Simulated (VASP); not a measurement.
Here is a VASP 6.6.1 calculation.

Contents of INCAR:

```
SYSTEM = YN
PREC = Accurate
ENCUT = 600
EDIFF = 1E-6
ISMEAR = -1
SIGMA = 0.05
LREAL = .False.
LASPH = .True.
NELM = 120
ALGO = Normal
ISIF = 2
LWAVE = .False.
LCHARG = .False.
GGA = PS
NBANDS = 15
GGA_COMPAT = .False.
```

The input KPOINTS:

```
Automatic mesh
0
Gamma
  9 9 9
  0 0 0
```

File POSCAR:

```
YN
1.0
    0.0000000000      2.4385000000      2.4385000000
    2.4385000000      0.0000000000      2.4385000000
    2.4385000000      2.4385000000      0.0000000000
Y N
1 1
Direct
    0.0000000000      0.0000000000      0.0000000000
    0.5000000000      0.5000000000      0.5000000000
```

Potentials or basis: VASP PAW PBE potentials, release 64 (Y_sv, N).

Run with:

```bash
$ cat potpaw_PBE.64/Y_sv/POTCAR potpaw_PBE.64/N/POTCAR > POTCAR
$ mpirun -np 1 vasp_std > vasp.out
```

(1) Predict the pressure.

(2) Predict the band gap on the k mesh.

Answers

(1) -2.3 GPa.

(2) 0.16 eV (least direct gap 0.56 eV).

Caveat: the PAW data sets were made with another functional, which shifts forces and pressure a little; an odd mesh through Γ misses points on the zone boundary, where band edges can lie.

The PBEsol single point behind this (2 atoms in its input) took 26 s on one MPI rank of Intel Xeon Platinum 8259CL (Skylake/Cascade Lake). The host was shared, so the time is rough.
